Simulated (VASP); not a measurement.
Input of a VASP 6.6.1 run:

The input INCAR:

```
SYSTEM = AgPt3
PREC = Accurate ; ENCUT = 500
EDIFF = 1E-6 ; ISMEAR = 1
SIGMA = 0.1 ; LREAL = .FALSE.
LASPH = .TRUE. ; NELM = 120
ALGO = Normal ; ISIF = 2
LWAVE = .FALSE. ; LCHARG = .FALSE.
GGA = CA ; NBANDS = 28
GGA_COMPAT = .FALSE.
```

KPOINTS

```
regular mesh
0
G
  5 5 5
  0 0 0
```

File POSCAR:

```
AgPt3
1.0
    0.0000000000      3.1126057435      3.1126057435
    3.1126057435      0.0000000000      3.1126057435
    3.1126057435      3.1126057435      0.0000000000
Ag Pt
1 3
Direct
    0.0000000000      0.0000000000      0.0000000000
    0.5000000000      0.5000000000      0.5000000000
    0.2500000000      0.2500000000      0.2500000000
    0.7500000000      0.7500000000      0.7500000000
```

Potentials or basis: VASP PAW LDA potentials, release 64 (Ag, Pt).

Command:

```bash
$ cat potpaw_LDA.64/Ag/POTCAR potpaw_LDA.64/Pt/POTCAR > POTCAR
$ mpirun -np 1 vasp_std > vasp.out
```

(1) Estimate the pressure.

(2) What does it give for the band gap on the k mesh?

Results:

(1) 0.9 GPa.

(2) zero (an odd number of electrons rules out a gap without spin polarisation).

Caveat: spin-orbit coupling is left out, which moves the levels of the heavy elements.

The LDA single point behind this (4 atoms in its input) took 12 s of wall time on one MPI rank of Intel Xeon 8481C. The host was shared with other jobs, which can slow a run.
